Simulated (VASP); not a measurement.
Input of a VASP 6.6.1 run:

The input INCAR:

```
SYSTEM = Ca26CdO27
PREC = Accurate ; ENCUT = 520
EDIFF = 1E-6 ; ISMEAR = -1
SIGMA = 0.01 ; LREAL = Auto
LASPH = .TRUE. ; NELM = 80
ALGO = Normal ; ISIF = 2
LWAVE = .FALSE. ; LCHARG = .FALSE.
GGA = PE ; IBRION = 2
NSW = 60 ; EDIFFG = -0.03
LUSENCCL = .FALSE.
```

Contents of KPOINTS:

```
Automatic mesh
0
G
  2 2 2
  0 0 0
```

POSCAR

```
Ca26CdO27
1.0
    0.0000000000      7.2195000000      7.2195000000
    7.2195000000      0.0000000000      7.2195000000
    7.2195000000      7.2195000000      0.0000000000
Cd Ca O
1 26 27
Direct
    0.0000000000      0.0000000000      0.0000000000
    0.0000000000      0.0000000000      0.3333333333
    0.0000000000      0.0000000000      0.6666666667
    0.0000000000      0.3333333333      0.0000000000
    0.0000000000      0.3333333333      0.3333333333
    0.0000000000      0.3333333333      0.6666666667
    0.0000000000      0.6666666667      0.0000000000
    0.0000000000      0.6666666667      0.3333333333
    0.0000000000      0.6666666667      0.6666666667
    0.3333333333      0.0000000000      0.0000000000
    0.3333333333      0.0000000000      0.3333333333
    0.3333333333      0.0000000000      0.6666666667
    0.3333333333      0.3333333333      0.0000000000
    0.3333333333      0.3333333333      0.3333333333
    0.3333333333      0.3333333333      0.6666666667
    0.3333333333      0.6666666667      0.0000000000
    0.3333333333      0.6666666667      0.3333333333
    0.3333333333      0.6666666667      0.6666666667
    0.6666666667      0.0000000000      0.0000000000
    0.6666666667      0.0000000000      0.3333333333
    0.6666666667      0.0000000000      0.6666666667
    0.6666666667      0.3333333333      0.0000000000
    0.6666666667      0.3333333333      0.3333333333
    0.6666666667      0.3333333333      0.6666666667
    0.6666666667      0.6666666667      0.0000000000
    0.6666666667      0.6666666667      0.3333333333
    0.6666666667      0.6666666667      0.6666666667
    0.1666666667      0.1666666667      0.1666666667
    0.1666666667      0.1666666667      0.5000000000
    0.1666666667      0.1666666667      0.8333333333
    0.1666666667      0.5000000000      0.1666666667
    0.1666666667      0.5000000000      0.5000000000
    0.1666666667      0.5000000000      0.8333333333
    0.1666666667      0.8333333333      0.1666666667
    0.1666666667      0.8333333333      0.5000000000
    0.1666666667      0.8333333333      0.8333333333
    0.5000000000      0.1666666667      0.1666666667
    0.5000000000      0.1666666667      0.5000000000
    0.5000000000      0.1666666667      0.8333333333
    0.5000000000      0.5000000000      0.1666666667
    0.5000000000      0.5000000000      0.5000000000
    0.5000000000      0.5000000000      0.8333333333
    0.5000000000      0.8333333333      0.1666666667
    0.5000000000      0.8333333333      0.5000000000
    0.5000000000      0.8333333333      0.8333333333
    0.8333333333      0.1666666667      0.1666666667
    0.8333333333      0.1666666667      0.5000000000
    0.8333333333      0.1666666667      0.8333333333
    0.8333333333      0.5000000000      0.1666666667
    0.8333333333      0.5000000000      0.5000000000
    0.8333333333      0.5000000000      0.8333333333
    0.8333333333      0.8333333333      0.1666666667
    0.8333333333      0.8333333333      0.5000000000
    0.8333333333      0.8333333333      0.8333333333
```

Potentials or basis: VASP PAW PBE potentials, release 64 (Cd, Ca_sv, O).

Launch:

```bash
$ cat potpaw_PBE.64/Cd/POTCAR potpaw_PBE.64/Ca_sv/POTCAR potpaw_PBE.64/O/POTCAR > POTCAR
$ mpirun -np 1 vasp_std > vasp.out
```

(1) What does it give for the energy gained by relaxing?

(2) Estimate the band gap on the k mesh.

## Answers

(1) 0.7 meV/atom.

(2) 3.77 eV.

The PBE relaxation behind this (54 atoms in its input) took 11 min of wall time on one NVIDIA H100 GPU, with one MPI rank of AMD EPYC 7R13 (Zen 3). The host and GPU were shared, so the time is rough.
